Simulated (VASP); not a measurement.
# CdS (F-43m) in VASP: single point with PBE

Aim: the single point of CdS with PBE.

Program: VASP 6.6.1. These are calculated values, not measurements. Logs are shortened: lines on timing, memory, paths and dates and some standing lists are left out, and cuts for length are marked.

### 1 The cell of the first run

It takes space group F-43m (No. 216, cubic). Conventional cell: a = 5.926 Å, b = 5.926 Å, c = 5.926 Å, α = 90.00°, β = 90.00°, γ = 90.00°. Cd (site symmetry -43m) has 4 S at 2.57 Å within 3.4 Å. S (site symmetry -43m) has 4 Cd at 2.57 Å within 3.4 Å.

### 2 Single point, PBE

The input, INCAR:

```
PREC = Accurate
ENCUT = 500
EDIFF = 1E-6
ISMEAR = 0
SIGMA = 0.02
LREAL = F
LASPH = T
NELM = 120
ALGO = Normal
ISIF = 2
LWAVE = F
LCHARG = T
GGA = PE
LELF = T
LVHAR = T
NBANDS = 16
GGA_COMPAT = F
```

The input, KPOINTS:

```
regular mesh
0
Gamma
  8 8 8
```

The input, POSCAR:

```
CdS
1.0
    0.0000000000      2.9632116190      2.9632116190
    2.9632116190      0.0000000000      2.9632116190
    2.9632116190      2.9632116190      0.0000000000
Cd S
1 1
Direct
    0.0000000000      0.0000000000      0.0000000000
    0.2500000000      0.2500000000      0.2500000000
```

Potentials or basis: VASP PAW PBE potentials, release 64 (Cd, S).

Run with:

```bash
> cat potpaw_PBE.64/Cd/POTCAR potpaw_PBE.64/S/POTCAR > POTCAR
> mpirun -np 1 vasp_std > vasp.out
```

OUTCAR:

```text
PREC = Accurate
   ENCUT = 500
   EDIFF = 1E-6
   ISMEAR = 0
   LREAL = F
   LASPH = T
   NELM = 120
   ISIF = 2
   GGA = PE

 ion  position               nearest neighbor table
   1  0.000  0.000  0.000-   2 2.57   2 2.57   2 2.57   2 2.57
   2  0.250  0.250  0.250-   1 2.57   1 2.57   1 2.57   1 2.57

  LATTYP: Found a face centered cubic cell.
 ALAT       =     5.9264232380

  Lattice vectors:

 A1 = (   0.0000000000,   2.9632116190,   2.9632116190)
 A2 = (   2.9632116190,   0.0000000000,   2.9632116190)
 A3 = (   2.9632116190,   2.9632116190,   0.0000000000)

Analysis of symmetry for initial positions (statically):
=====================================================================
 Subroutine PRICEL returns:
 Original cell was already a primitive cell.

 Routine SETGRP: Setting up the symmetry group for a
 face centered cubic supercell.

 Subroutine GETGRP returns: Found 24 space group operations
 (whereof 24 operations were pure point group operations)
 out of a pool of 48 trial point group operations.

The static configuration has the point symmetry T_d .

Analysis of symmetry for dynamics (positions and initial velocities):
=====================================================================
 Subroutine PRICEL returns:
 Original cell was already a primitive cell.

 Routine SETGRP: Setting up the symmetry group for a
 face centered cubic supercell.

 Subroutine GETGRP returns: Found 24 space group operations
 (whereof 24 operations were pure point group operations)
 out of a pool of 48 trial point group operations.

The dynamic configuration has the point symmetry T_d .

 Subroutine INISYM returns: Found 24 space group operations
 (whereof 24 operations are pure point group operations),
 and found     1 'primitive' translations

----------------------------------------------------------------------------------------

                                     Primitive cell

  volume of cell :      52.0377

  direct lattice vectors                    reciprocal lattice vectors
     0.000000000  2.963211619  2.963211619    -0.168735839  0.168735839  0.168735839
     2.963211619  0.000000000  2.963211619     0.168735839 -0.168735839  0.168735839
     2.963211619  2.963211619  0.000000000     0.168735839  0.168735839 -0.168735839

  length of vectors
     4.190614060  4.190614060  4.190614060     0.292259047  0.292259047  0.292259047

  position of ions in fractional coordinates (direct lattice)
     0.000000000  0.000000000  0.000000000
     0.250000000  0.250000000  0.250000000

  ion indices of the primitive-cell ions
   primitive index   ion index
                 1           1
                 2           2

----------------------------------------------------------------------------------------

 KPOINTS: regular mesh

Automatic generation of k-mesh.
 Grid dimensions read from file:
 generate k-points for:    8    8    8

 Generating k-lattice:

  Cartesian coordinates                     Fractional coordinates (reciprocal lattice)
    -0.021091980  0.021091980  0.021091980     0.125000000  0.000000000  0.000000000
     0.021091980 -0.021091980  0.021091980     0.000000000  0.125000000  0.000000000
     0.021091980  0.021091980 -0.021091980     0.000000000  0.000000000  0.125000000

  Length of vectors
     0.036532381  0.036532381  0.036532381

  Shift w.r.t. Gamma in fractional coordinates (k-lattice)
     0.000000000  0.000000000  0.000000000

 Subroutine IBZKPT returns following result:
 ===========================================

 Found     29 irreducible k-points:

 Following reciprocal coordinates:
            Coordinates               Weight
  0.000000  0.000000  0.000000      1.000000
  0.125000  0.000000  0.000000      8.000000
  0.250000  0.000000  0.000000      8.000000
  0.375000  0.000000  0.000000      8.000000
  0.500000  0.000000  0.000000      4.000000
  0.125000  0.125000  0.000000      6.000000
[... 16 lines left out ...]
  0.500000  0.250000  0.125000     48.000000
 -0.375000  0.250000  0.125000     24.000000
 [... further k-points ...]
   k-points           NKPTS =     29   k-points in BZ     NKDIM =     29   number of bands    NBANDS=     16
   number of dos      NEDOS =    301   number of ions     NIONS =      2
   total plane-waves  NPLWV =  32768
   dimension x,y,z NGX =    32 NGY =   32 NGZ =   32
   dimension x,y,z NGXF=    64 NGYF=   64 NGZF=   64
   ions per type =               1   1
   NGX,Y,Z   is equivalent  to a cutoff of  12.69, 12.69, 12.69 a.u.
   NGXF,Y,Z  is equivalent  to a cutoff of  25.39, 25.39, 25.39 a.u.
 SYSTEM =  unknown system
   PREC   = accura    normal or accurate (medium, high low for compatibility)
   ISTART =      0    job   : 0-new  1-cont  2-samecut
   ICHARG =      2    charge: 1-file 2-atom 10-const
   ISPIN  =      1    spin polarized calculation?
   LNONCOLLINEAR =      F non collinear calculations
   LSORBIT =      F    spin-orbit coupling
   LASPH  =      T    aspherical Exc in radial PAW
   ENCUT  =  500.0 eV  36.75 Ry    6.06 a.u.   7.64  7.64  7.64*2*pi/ulx,y,z
   NELM   =    120;   NELMIN=  2; NELMDL= -5     # of ELM steps
   EDIFF  = 0.1E-05   stopping-criterion for ELM
   LREAL  =      F    real-space projection
   EDIFFG = 0.1E-04   stopping-criterion for IOM
   NSW    =      0    number of steps for IOM
   IBRION =     -1    ionic relax: 0-MD 1-quasi-New 2-CG
   NFREE  =      0    steps in history (QN), initial steepest desc. (CG)
   ISIF   =      2    stress and relaxation
   ISYM   =      2    0-nonsym 1-usesym 2-fastsym
   POTIM  = 0.5000    time-step for ionic-motion
   TEBEG  =    0.0;   TEEND  =   0.0 temperature during run
   PSTRESS=    0.0 pullay stress
   NELECT =      18.0000    total number of electrons
   NUPDOWN=      -1.0000    fix difference up-down
   EMIN   =  10.00;   EMAX   =-10.00  energy-range for DOS
   EFERMI =   0.00;   METHOD = LEGACY
   ISMEAR =     0;   SIGMA  =   0.02  broadening in eV -4-tet -1-fermi 0-gaus
   EFERMI_NEDOS =   21; number of points for ismear=-14 and -15
   IALGO  =     38    algorithm
   IMIX   =      4    mixing-type and parameters
     AMIX     =   0.40;   BMIX     =  1.00
     AMIX_MAG =   1.60;   BMIX_MAG =  1.00
  volume/ion in A,a.u.               =      26.02       175.58
  Fermi-wavevector in a.u.,A,eV,Ry     =   1.149193  2.171660 17.968462  1.320645
  Thomas-Fermi vector in A             =   2.285864
   LORBIT       =      0    0 simple, 1 ext, 2 COOP (PROOUT), +10 PAW based schemes
   GGA     = PE    functional components
   LHFCALC =     F    Hartree Fock is set to
   AEXX    =    0.0000 exact exchange contribution
   IVDW    =     0    specifies the selected vdW correction
   LEPSILON=     F    determine dielectric tensor
   LRPA    =     F    only Hartree local field effects (RPA)
 non-spin polarized calculation
 Gauss-broadening in eV      SIGMA  =   0.02
  energy-cutoff  :      500.00
  volume of cell :       52.04
 maximum number of plane-waves:      1363
   NGX = 15   NGY = 15   NGZ = 15

 number of electron      18.0000001 magnetization

 Free energy of the ion-electron system (eV)
  ---------------------------------------------------
  ext. energy  EPLUGINS =         0.00000000
  ---------------------------------------------------
  free energy    TOTEN  =        -6.14710264 eV

  energy without entropy =       -6.14710264  energy(sigma->0) =       -6.14710264

 E-fermi :   1.0617     XC(G=0):  -8.9283

 val. band max:        0.9182232039   @ k =   0.0000   0.0000   0.0000
 cond. band min:       1.9619222859   @ k =   0.0000   0.0000   0.0000
 fundamental gap:      1.0436990820
 Fermi energy:         1.0617056545

 k-point     1 :       0.0000    0.0000    0.0000
  band No.  band energies     occupation
      1     -11.1707      2.00000
      2      -6.6503      2.00000
      3      -6.6503      2.00000
      4      -6.6503      2.00000
      5      -6.2329      2.00000
      6      -6.2329      2.00000
[... 8 lines left out ...]
     15      12.3240      0.00000
     16      12.3240      0.00000

 k-point     2 :       0.1250    0.0000    0.0000
  band No.  band energies     occupation
      1     -11.1149      2.00000
      2      -6.6305      2.00000
      3      -6.6305      2.00000
      4      -6.5986      2.00000
      5      -6.2337      2.00000
      6      -6.2337      2.00000
[... 8 lines left out ...]
     15      11.7455      0.00000
     16      12.7145      0.00000

 k-point     3 :       0.2500    0.0000    0.0000
  band No.  band energies     occupation
      1     -10.9795      2.00000
      2      -6.5876      2.00000
      3      -6.5876      2.00000
      4      -6.4192      2.00000
      5      -6.2289      2.00000
      6      -6.2289      2.00000
[... 8 lines left out ...]
     15      11.5129      0.00000
     16      12.1312      0.00000

 k-point     4 :       0.3750    0.0000    0.0000
  band No.  band energies     occupation
      1     -10.8443      2.00000
      2      -6.5546      2.00000
      3      -6.5546      2.00000
      4      -6.2116      2.00000
      5      -6.2116      2.00000
      6      -6.1059      2.00000
[... 8 lines left out ...]
     15      12.3312      0.00000
     16      12.3312      0.00000

 k-point     5 :       0.5000    0.0000    0.0000
  band No.  band energies     occupation
      1     -10.7888      2.00000
      2      -6.5444      2.00000
      3      -6.5444      2.00000
      4      -6.2000      2.00000
      5      -6.2000      2.00000
      6      -5.8934      2.00000
[... 8 lines left out ...]
     15      13.3579      0.00000
     16      13.3579      0.00000

 k-point     6 :       0.1250    0.1250    0.0000
  band No.  band energies     occupation
      1     -11.0964      2.00000
      2      -6.6114      2.00000
      3      -6.6114      2.00000
      4      -6.6066      2.00000
      5      -6.2465      2.00000
      6      -6.2219      2.00000
[... 8 lines left out ...]
     15      12.4302      0.00000
     16      13.2786      0.00000

 k-point     7 :       0.2500    0.1250    0.0000
  band No.  band energies     occupation
      1     -10.9879      2.00000
      2      -6.5836      2.00000
      3      -6.5653      2.00000
      4      -6.4775      2.00000
      5      -6.2482      2.00000
      6      -6.2112      2.00000
[... 8 lines left out ...]
     15      12.3129      0.00000
     16      13.4725      0.00000

 k-point     8 :       0.3750    0.1250    0.0000
  band No.  band energies     occupation
      1     -10.8533      2.00000
      2      -6.5503      2.00000
      3      -6.5269      2.00000
      4      -6.2907      2.00000
      5      -6.1983      2.00000
      6      -6.1443      2.00000
[... 8 lines left out ...]
     15      12.8140      0.00000
     16      12.9513      0.00000

 k-point     9 :       0.5000    0.1250    0.0000
  band No.  band energies     occupation
      1     -10.7721      2.00000
      2      -6.5332      2.00000
      3      -6.5147      2.00000
      4      -6.2343      2.00000
      5      -6.1971      2.00000
      6      -5.8820      2.00000
[... 8 lines left out ...]
     15      13.1707      0.00000
     16      13.3893      0.00000
[... 172 lines left out ...]
 k-point    19 :       0.5000    0.3750    0.0000
  band No.  band energies     occupation
      1     -10.6886      2.00000
      2      -6.4524      2.00000
      3      -6.3726      2.00000
      4      -6.3536      2.00000
      5      -6.1692      2.00000
      6      -5.8398      2.00000
[... 8 lines left out ...]
     15      13.5198      0.00000
     16      14.3895      0.00000

 k-point    20 :      -0.3750    0.3750    0.0000
  band No.  band energies     occupation
      1     -10.6817      2.00000
      2      -6.4722      2.00000
      3      -6.3948      2.00000
      4      -6.3086      2.00000
      5      -6.1937      2.00000
      6      -5.7214      2.00000
[... 8 lines left out ...]
     15      12.8288      0.00000
     16      14.9464      0.00000

 k-point    21 :       0.5000    0.5000    0.0000
  band No.  band energies     occupation
      1     -10.6707      2.00000
      2      -6.4516      2.00000
      3      -6.3462      2.00000
      4      -6.3462      2.00000
      5      -6.1575      2.00000
      6      -5.8325      2.00000
[... 8 lines left out ...]
     15      13.2642      0.00000
     16      14.2928      0.00000

 k-point    22 :       0.3750    0.2500    0.1250
  band No.  band energies     occupation
      1     -10.8802      2.00000
      2      -6.5407      2.00000
      3      -6.5184      2.00000
      4      -6.3627      2.00000
      5      -6.2228      2.00000
      6      -6.1765      2.00000
[... 8 lines left out ...]
     15      12.8235      0.00000
     16      14.6153      0.00000

 k-point    23 :       0.5000    0.2500    0.1250
  band No.  band energies     occupation
      1     -10.7739      2.00000
      2      -6.5095      2.00000
      3      -6.4872      2.00000
      4      -6.2858      2.00000
      5      -6.2031      2.00000
      6      -5.9617      2.00000
[... 8 lines left out ...]
     15      13.5304      0.00000
     16      13.8906      0.00000

 k-point    24 :      -0.3750    0.2500    0.1250
  band No.  band energies     occupation
      1     -10.7305      2.00000
      2      -6.5050      2.00000
      3      -6.4727      2.00000
      4      -6.2534      2.00000
      5      -6.2091      2.00000
      6      -5.7930      2.00000
[... 8 lines left out ...]
     15      13.0887      0.00000
     16      13.9316      0.00000

 [... further k-points ...]

------------------------ aborting loop because EDIFF is reached ----------------------------------------

  FORCE on cell =-STRESS in cart. coord.  units (eV):
  Direction    XX          YY          ZZ          XY          YZ          ZX
  --------------------------------------------------------------------------------------
  -------------------------------------------------------------------------------------
  Total        0.0941721      0.0941721      0.0941721     -0.0000000     -0.0000000      0.0000000
  in kB        2.8994442      2.8994442      2.8994442     -0.0000000     -0.0000000      0.0000000
  external PRESSURE =       2.8994442 kB  Pullay stress =       0.0000000 kB

 VOLUME and BASIS-vectors are now :
 -----------------------------------------------------------------------------
  energy-cutoff  :      500.00
  volume of cell :       52.04
      direct lattice vectors                 reciprocal lattice vectors
     0.000000000  2.963211619  2.963211619    -0.168735839  0.168735839  0.168735839
     2.963211619  0.000000000  2.963211619     0.168735839 -0.168735839  0.168735839
     2.963211619  2.963211619  0.000000000     0.168735839  0.168735839 -0.168735839

 POSITION                                       TOTAL-FORCE (eV/Angst)
 -----------------------------------------------------------------------------------
      0.00000      0.00000      0.00000         0.000000      0.000000      0.000000
      1.48161      1.48161      1.48161        -0.000000     -0.000000     -0.000000
 -----------------------------------------------------------------------------------
    total drift:                               -0.000000     -0.000000      0.000000

  FREE ENERGIE OF THE ION-ELECTRON SYSTEM (eV)
  ---------------------------------------------------
  free  energy   TOTEN  =        -6.1471026368 eV

  energy  without entropy=       -6.1471026368  energy(sigma->0) =       -6.14710264
```

It took 19 s on 1 thread of Intel Xeon (Emerald Rapids), shared host; peak memory 0.18 GiB.

What came out:

| Quantity | Value |
| --- | --- |
| Free energy | -6.1471 eV |
| Pressure | 0.3 GPa |
| Band gap on the k mesh | 1.04 eV |

Levels at points of the mesh, in eV from the valence-band top:
```
           k point  band 5  band 6  band 7  band 8  band 9  band 10  band 11  band 12  band 13  band 14
(0.00, 0.00, 0.00)   -7.15   -7.15    0.00    0.00    0.00     1.04     6.55     6.55     6.55    11.18
(0.50, 0.00, 0.00)   -7.12   -6.81   -4.12   -0.69   -0.69     2.94     7.01     7.01     7.33    10.94
(0.50, 0.50, 0.00)   -7.08   -6.75   -3.75   -1.72   -1.72     3.63     4.28     9.04    10.49    10.49
```
